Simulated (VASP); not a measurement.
A run of VASP 6.6.1:

File INCAR:

```
PREC = Accurate
ENCUT = 500
EDIFF = 1E-6
ISMEAR = 1
SIGMA = 0.05
LREAL = False
LASPH = True
NELM = 120
ALGO = Normal
ISIF = 2
LWAVE = False
LCHARG = False
GGA = CA
NBANDS = 34
GGA_COMPAT = False
```

File KPOINTS:

```
regular mesh
0
Gamma
  2 2 2
```

The input POSCAR:

```
Tc3Ge
1.0
    0.0000000000      3.0569500000      3.0569500000
    3.0569500000      0.0000000000      3.0569500000
    3.0569500000      3.0569500000      0.0000000000
Tc Ge
3 1
Direct
    0.2500000000      0.2500000000      0.2500000000
    0.7500000000      0.7500000000      0.7500000000
    0.5000000000      0.5000000000      0.5000000000
    0.0000000000      0.0000000000      0.0000000000
```

Potentials or basis: VASP PAW LDA potentials, release 64 (Tc_pv, Ge_d).

Launch:

```bash
$ cat potpaw_LDA.64/Tc_pv/POTCAR potpaw_LDA.64/Ge_d/POTCAR > POTCAR
$ mpirun -np 1 vasp_std > vasp.out
```

Hardware: 1 thread of Intel Xeon 8259CL (shared host).

How long does it take, and how much memory?

Wall time 11 s on 1 thread of Intel Xeon 8259CL, with other jobs on the host, peak memory 0.15 GiB. Counts: scf iterations 13, k points 3.
